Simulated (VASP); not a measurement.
# Sn (Fm-3m) in VASP: further runs

The runs below take Sn through single point, relaxation of cell and atoms, with BLYP.

All numbers are computed with VASP 6.6.1; they aren't measurements. Logs are shortened: lines on timing, memory, paths and dates and some standing lists are left out, and cuts for length are marked.

## 1. The cell of the first run

It takes space group Fm-3m (No. 225, cubic). The conventional cell has a = 4.980 Å, b = 4.980 Å, c = 4.980 Å, α = 90.00°, β = 90.00°, γ = 90.00°. Within 4.6 Å of Sn (site symmetry m-3m) lie 12 Sn at 3.52 Å.

This isn't the form of Sn at room conditions, which is tetragonal (white tin).

## 2. Single point, BLYP

Input file INCAR:

```
AGGAC = 1.0
AGGAX = 1.0
ALDAC = 0.0
ALDAX = 1.0
ALGO = Normal
EDIFF = 1E-6
ENCUT = 500
GGA = B5
GGA_COMPAT = False
ISIF = 2
ISMEAR = -1
LASPH = True
LCHARG = True
LELF = True
LREAL = False
LVHAR = True
LWAVE = False
NBANDS = 13
NELM = 120
PREC = Accurate
SIGMA = 0.1
```

Input file KPOINTS:

```
k-points
0
Gamma
  11 11 11
```

Input file POSCAR:

```
Sn
1.0
    0.0000000000      2.4898684577      2.4898684577
    2.4898684577      0.0000000000      2.4898684577
    2.4898684577      2.4898684577      0.0000000000
Sn
1
Direct
    0.0000000000      0.0000000000      0.0000000000
```

Potentials or basis: VASP PAW PBE potentials, release 64 (Sn_d).

Started as:

```console
$ cat potpaw_PBE.64/Sn_d/POTCAR > POTCAR
$ mpirun -np 1 vasp_std > vasp.out
```

OUTCAR:

```text
EDIFF = 1E-6
   ENCUT = 500
   GGA = B5
   ISIF = 2
   ISMEAR = -1
   LASPH = True
   LREAL = False
   NELM = 120
   PREC = Accurate

 ion  position               nearest neighbor table
   1  0.000  0.000  0.000-

  LATTYP: Found a face centered cubic cell.
 ALAT       =     4.9797369154

  Lattice vectors:

 A1 = (   0.0000000000,   2.4898684577,   2.4898684577)
 A2 = (   2.4898684577,   0.0000000000,   2.4898684577)
 A3 = (   2.4898684577,   2.4898684577,   0.0000000000)

Analysis of symmetry for initial positions (statically):
=====================================================================
 Subroutine PRICEL returns:
 Original cell was already a primitive cell.

 Routine SETGRP: Setting up the symmetry group for a
 face centered cubic supercell.

 Subroutine GETGRP returns: Found 48 space group operations
 (whereof 48 operations were pure point group operations)
 out of a pool of 48 trial point group operations.

The static configuration has the point symmetry O_h .

Analysis of symmetry for dynamics (positions and initial velocities):
=====================================================================
 Subroutine PRICEL returns:
 Original cell was already a primitive cell.

 Routine SETGRP: Setting up the symmetry group for a
 face centered cubic supercell.

 Subroutine GETGRP returns: Found 48 space group operations
 (whereof 48 operations were pure point group operations)
 out of a pool of 48 trial point group operations.

The dynamic configuration has the point symmetry O_h .

 Subroutine INISYM returns: Found 48 space group operations
 (whereof 48 operations are pure point group operations),
 and found     1 'primitive' translations

----------------------------------------------------------------------------------------

                                     Primitive cell

  volume of cell :      30.8716

  direct lattice vectors                    reciprocal lattice vectors
     0.000000000  2.489868458  2.489868458    -0.200813821  0.200813821  0.200813821
     2.489868458  0.000000000  2.489868458     0.200813821 -0.200813821  0.200813821
     2.489868458  2.489868458  0.000000000     0.200813821  0.200813821 -0.200813821

  length of vectors
     3.521205741  3.521205741  3.521205741     0.347819742  0.347819742  0.347819742

  position of ions in fractional coordinates (direct lattice)
     0.000000000  0.000000000  0.000000000

  ion indices of the primitive-cell ions
   primitive index   ion index
                 1           1

----------------------------------------------------------------------------------------

 KPOINTS: k-points

Automatic generation of k-mesh.
 Grid dimensions read from file:
 generate k-points for:   11   11   11

 Generating k-lattice:

  Cartesian coordinates                     Fractional coordinates (reciprocal lattice)
    -0.018255802  0.018255802  0.018255802     0.090909091  0.000000000  0.000000000
     0.018255802 -0.018255802  0.018255802     0.000000000  0.090909091  0.000000000
     0.018255802  0.018255802 -0.018255802     0.000000000  0.000000000  0.090909091

  Length of vectors
     0.031619977  0.031619977  0.031619977

  Shift w.r.t. Gamma in fractional coordinates (k-lattice)
     0.000000000  0.000000000  0.000000000

 Subroutine IBZKPT returns following result:
 ===========================================

 Found     56 irreducible k-points:

 Following reciprocal coordinates:
            Coordinates               Weight
  0.000000  0.000000  0.000000      1.000000
  0.090909  0.000000  0.000000      8.000000
  0.181818  0.000000  0.000000      8.000000
  0.272727  0.000000  0.000000      8.000000
  0.363636  0.000000  0.000000      8.000000
  0.454545  0.000000  0.000000      8.000000
[... 16 lines left out ...]
 -0.272727  0.181818  0.000000     24.000000
 -0.181818  0.181818  0.000000     12.000000
 [... further k-points ...]
   k-points           NKPTS =     56   k-points in BZ     NKDIM =     56   number of bands    NBANDS=     13
   number of dos      NEDOS =    301   number of ions     NIONS =      1
   total plane-waves  NPLWV =  21952
   dimension x,y,z NGX =    28 NGY =   28 NGZ =   28
   dimension x,y,z NGXF=    56 NGYF=   56 NGZF=   56
   ions per type =               1
   NGX,Y,Z   is equivalent  to a cutoff of  13.22, 13.22, 13.22 a.u.
   NGXF,Y,Z  is equivalent  to a cutoff of  26.44, 26.44, 26.44 a.u.
 SYSTEM =  unknown system
   PREC   = accura    normal or accurate (medium, high low for compatibility)
   ISTART =      0    job   : 0-new  1-cont  2-samecut
   ICHARG =      2    charge: 1-file 2-atom 10-const
   ISPIN  =      1    spin polarized calculation?
   LNONCOLLINEAR =      F non collinear calculations
   LSORBIT =      F    spin-orbit coupling
   LASPH  =      T    aspherical Exc in radial PAW
   ENCUT  =  500.0 eV  36.75 Ry    6.06 a.u.   6.42  6.42  6.42*2*pi/ulx,y,z
   NELM   =    120;   NELMIN=  2; NELMDL= -5     # of ELM steps
   EDIFF  = 0.1E-05   stopping-criterion for ELM
   LREAL  =      F    real-space projection
   EDIFFG = 0.1E-04   stopping-criterion for IOM
   NSW    =      0    number of steps for IOM
   IBRION =     -1    ionic relax: 0-MD 1-quasi-New 2-CG
   NFREE  =      0    steps in history (QN), initial steepest desc. (CG)
   ISIF   =      2    stress and relaxation
   ISYM   =      2    0-nonsym 1-usesym 2-fastsym
   POTIM  = 0.5000    time-step for ionic-motion
   TEBEG  =    0.0;   TEEND  =   0.0 temperature during run
   PSTRESS=    0.0 pullay stress
   NELECT =      14.0000    total number of electrons
   NUPDOWN=      -1.0000    fix difference up-down
   EMIN   =  10.00;   EMAX   =-10.00  energy-range for DOS
   EFERMI =   0.00;   METHOD = LEGACY
   ISMEAR =    -1;   SIGMA  =   0.10  broadening in eV -4-tet -1-fermi 0-gaus
   EFERMI_NEDOS =   21; number of points for ismear=-14 and -15
   IALGO  =     38    algorithm
   IMIX   =      4    mixing-type and parameters
     AMIX     =   0.40;   BMIX     =  1.00
     AMIX_MAG =   1.60;   BMIX_MAG =  1.00
  volume/ion in A,a.u.               =      30.87       208.33
  Fermi-wavevector in a.u.,A,eV,Ry     =   1.257760  2.376822 21.523875  1.581960
  Thomas-Fermi vector in A             =   2.391403
   LORBIT       =      0    0 simple, 1 ext, 2 COOP (PROOUT), +10 PAW based schemes
   GGA     = B5    functional components
   LHFCALC =     F    Hartree Fock is set to
   AEXX    =    0.0000 exact exchange contribution
   IVDW    =     0    specifies the selected vdW correction
   LEPSILON=     F    determine dielectric tensor
   LRPA    =     F    only Hartree local field effects (RPA)
 non-spin polarized calculation
  energy-cutoff  :      500.00
  volume of cell :       30.87
 maximum number of plane-waves:       801
 NGX is ok and might be reduce to    28

 number of electron      14.0000005 magnetization

 Free energy of the ion-electron system (eV)
  ---------------------------------------------------
  ext. energy  EPLUGINS =         0.00000000
  ---------------------------------------------------
  free energy    TOTEN  =        -2.97468330 eV

  energy without entropy =       -2.96020648  energy(sigma->0) =       -2.96744489

 E-fermi :   7.1580     XC(G=0):  -9.1722

 val. band max:        6.9375126782   @ k =   0.3636   0.1818   0.0000
 cond. band min:       7.1677373085   @ k =  -0.4545   0.3636   0.1818
 fundamental gap:      0.2302246303
 Fermi energy:         7.1580433971

 k-point     1 :       0.0000    0.0000    0.0000
  band No.  band energies     occupation
      1     -14.3530      2.00000
      2     -14.3530      2.00000
      3     -14.3530      2.00000
      4     -14.3016      2.00000
      5     -14.3016      2.00000
      6      -3.1433      2.00000
      7      13.6109      0.00000
      8      13.6109      0.00000
      9      13.6109      0.00000
     10      17.9285      0.00000
     11      18.3555      0.00000
     12      18.3555      0.00000
     13      18.3555      0.00000

 k-point     2 :       0.0909    0.0000    0.0000
  band No.  band energies     occupation
      1     -14.3524      2.00000
      2     -14.3486      2.00000
      3     -14.3486      2.00000
      4     -14.3016      2.00000
      5     -14.3016      2.00000
      6      -2.9927      2.00000
      7      12.2705      0.00000
      8      13.4177      0.00000
      9      13.4177      0.00000
     10      17.0315      0.00000
     11      18.7005      0.00000
     12      18.7005      0.00000
     13      19.9263      0.00000

 k-point     3 :       0.1818    0.0000    0.0000
  band No.  band energies     occupation
      1     -14.3507      2.00000
      2     -14.3407      2.00000
      3     -14.3407      2.00000
      4     -14.2972      2.00000
      5     -14.2972      2.00000
      6      -2.5423      2.00000
      7       9.8131      0.00000
      8      12.9922      0.00000
      9      12.9922      0.00000
     10      16.5715      0.00000
     11      19.1255      0.00000
     12      19.1255      0.00000
     13      20.1412      0.00000
[... 305 lines left out ...]
 k-point    23 :      -0.2727    0.1818    0.0000
  band No.  band energies     occupation
      1     -14.3445      2.00000
      2     -14.3359      2.00000
      3     -14.3179      2.00000
      4     -14.2896      2.00000
      5     -14.2648      2.00000
      6      -0.6567      2.00000
      7       6.2932      1.99965
      8       8.6102      0.00000
      9      12.2186      0.00000
     10      15.8918      0.00000
     11      18.7067      0.00000
     12      18.9244      0.00000
     13      20.8702      0.00000

 k-point    24 :      -0.1818    0.1818    0.0000
  band No.  band energies     occupation
      1     -14.3454      2.00000
      2     -14.3380      2.00000
      3     -14.3167      2.00000
      4     -14.3100      2.00000
      5     -14.2710      2.00000
      6      -1.5553      2.00000
      7       8.1551      0.00009
      8       9.2086      0.00000
      9      12.9727      0.00000
     10      16.9656      0.00000
     11      18.1553      0.00000
     12      18.9679      0.00000
     13      19.5504      0.00000

 [... further k-points ...]

------------------------ aborting loop because EDIFF is reached ----------------------------------------

  FORCE on cell =-STRESS in cart. coord.  units (eV):
  Direction    XX          YY          ZZ          XY          YZ          ZX
  --------------------------------------------------------------------------------------
  -------------------------------------------------------------------------------------
  Total       -0.0060098     -0.0060098     -0.0060098     -0.0000000     -0.0000000      0.0000000
  in kB       -0.3118983     -0.3118983     -0.3118983     -0.0000000     -0.0000000      0.0000000
  external PRESSURE =      -0.3118983 kB  Pullay stress =       0.0000000 kB

 VOLUME and BASIS-vectors are now :
 -----------------------------------------------------------------------------
  energy-cutoff  :      500.00
  volume of cell :       30.87
      direct lattice vectors                 reciprocal lattice vectors
     0.000000000  2.489868458  2.489868458    -0.200813821  0.200813821  0.200813821
     2.489868458  0.000000000  2.489868458     0.200813821 -0.200813821  0.200813821
     2.489868458  2.489868458  0.000000000     0.200813821  0.200813821 -0.200813821

 POSITION                                       TOTAL-FORCE (eV/Angst)
 -----------------------------------------------------------------------------------
      0.00000      0.00000      0.00000        -0.000000      0.000000     -0.000000
 -----------------------------------------------------------------------------------
    total drift:                               -0.000000     -0.000000     -0.000000

  FREE ENERGIE OF THE ION-ELECTRON SYSTEM (eV)
  ---------------------------------------------------
  free  energy   TOTEN  =        -2.9746832969 eV

  energy  without entropy=       -2.9602064839  energy(sigma->0) =       -2.96744489
```

Run time: 15 s. Hardware: 1 thread of Intel Xeon Platinum 8488C (Sapphire Rapids), shared host; peak memory 0.16 GiB.

Results:

| Property | Result |
| --- | --- |
| Free energy | -2.9747 eV |
| Pressure | 0.0 GPa |
| Band gap on the k mesh | zero (bands 7 and 8 overlap by 7.91 eV) |

Levels at points of the mesh, in eV from the Fermi level:
```tsv
k point	band 3	band 4	band 5	band 6	band 7	band 8	band 9	band 10	band 11	band 12
(0.00, 0.00, 0.00)	-21.51	-21.46	-21.46	-10.30	6.45	6.45	6.45	10.77	11.20	11.20
```

Caveat: the PAW data sets were made with another functional, which shifts forces and pressure a little; spin-orbit coupling is left out, which moves the levels of the heavy elements.

## 3. Relaxation of cell and atoms, BLYP

This run uses another cell than the first one, of 28.03 Å³/atom.

Input file INCAR:

```
AGGAC = 1.0
AGGAX = 1.0
ALDAC = 0.0
ALDAX = 1.0
ALGO = Normal
EDIFF = 1E-7
EDIFFG = -0.01
ENCUT = 500
GGA = B5
GGA_COMPAT = False
IBRION = 2
ISIF = 3
ISMEAR = -1
LASPH = True
LCHARG = False
LREAL = False
LWAVE = False
NELM = 120
NELMIN = 4
NSW = 80
PREC = Accurate
SIGMA = 0.1
```

KPOINTS is that of step 2.

Input file POSCAR:

```
Sn
1.0
    0.0000000000      2.4111428816      2.4111428816
    2.4111428816      0.0000000000      2.4111428816
    2.4111428816      2.4111428816      0.0000000000
Sn
1
Direct
    0.0000000000      0.0000000000      0.0000000000
```

Potentials or basis: VASP PAW PBE potentials, release 64 (Sn_d).

Started as:

```console
$ cat potpaw_PBE.64/Sn_d/POTCAR > POTCAR
$ mpirun -np 1 vasp_std > vasp.out
```

It took 37 s on 1 thread of Intel Xeon Platinum 8488C (Sapphire Rapids), shared host; peak memory 0.16 GiB.

Results (log left out):

```yaml
Free_energy: -2.9736 eV
Relaxed_volume: 30.88 Å³/atom
Relaxed_cell: a = 3.522 Å, b = 3.522 Å, c = 3.522 Å, α = 60.00°, β = 60.00°, γ = 60.00°
Space_group_after_relaxing_to_0.1_Å: Fm-3m (No. 225)
Energy_gained_by_relaxing: 35.4 meV/atom
Ionic_steps: 3
Pressure_after_relaxing: 0.0 GPa
Band_gap_on_the_k_mesh: zero (bands 7 and 8 overlap by 7.91 eV)
```

Step by step:
```tsv
step	energy change (eV)	largest force (eV/Å)	pressure (GPa)	volume (Å³)
1	0.0000	0.0000	4.33	28.03
2	-0.0350	0.0000	-0.38	31.22
3	-0.0354	0.0000	0.01	30.88
```

Final structure:
```
CELL_PARAMETERS angstrom
0.00000 2.49013 2.49013
2.49013 0.00000 2.49013
2.49013 2.49013 0.00000
ATOMIC_POSITIONS crystal
Sn 0.00000 0.00000 0.00000
```

Levels at points of the mesh, in eV from the Fermi level:
```
           k point  band 4  band 5  band 6  band 7  band 8  band 9  band 10  band 11
(0.00, 0.00, 0.00)  -21.46  -21.46  -10.30    6.45    6.45    6.45    10.77    11.20
```

Caveat: the PAW data sets were made with another functional, which shifts forces and pressure a little; spin-orbit coupling is left out, which moves the levels of the heavy elements.

The gap in the log of VASP goes by the Fermi energy; the results here count the filled bands.